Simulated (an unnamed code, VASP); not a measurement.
## B4Pb in VASP and in the unnamed code

```xyz
5
Lattice="-2.7407 2.7407 2.7407 2.7407 -2.7407 2.7407 2.7407 2.7407 -2.7407" Properties=species:S:1:pos:R:3 pbc="T T T"
B     1.3704    1.3704    1.3704
B    -1.3704    1.3704    1.3704
B     1.3704    1.3704   -1.3704
B     1.3704   -1.3704    1.3704
Pb    0.0000    0.0000    0.0000
```

Change from the starting cell: species swapped into the Hg4Pt type (Im-3m, No. 229).

Alike in both runs: functional PBE; k mesh 6 × 6 × 6; occupations gaussian, width 0.1 eV; no spin polarisation.

The unnamed code relaxed the structure, and its values are those at the end. VASP's run is a single point on that final structure, the one shown.

```csv
,VASP,unnamed code
version,VASP 6.6.1,unnamed code
potentials or method,"VASP PAW PBE potentials, release 64 (B, Pb_d)","scalar-relativistic, plane waves, PAW"
plane-wave cutoff (eV),520,420
valence electrons in the cell,26,26
```

```tsv
	VASP	unnamed code	unnamed code less VASP
gap on the k mesh at the Fermi level (eV)	none	none	-
pressure (GPa)	-0.1	0.0	+0.05
```

A gap of «none» marks a metal or a gap that the smearing closes. The functional is the same, so the differences come from potentials, cutoffs and numerics.

Spin-orbit coupling is off throughout.

Time and hardware:

- unnamed code: 7 s of wall time on 1 thread of an Intel Xeon 6975P-C (Granite Rapids), started by `dft run input.yaml --threads 1 --pin off --max-ram 2048MiB --backend cpu --events-out ev --progress --plain --runs-dir out`.

Each time is that of a single run on a host shared with other jobs, which can slow it. The unnamed code's time covers its whole relaxation, of 8 steps. The unnamed code was a development build.
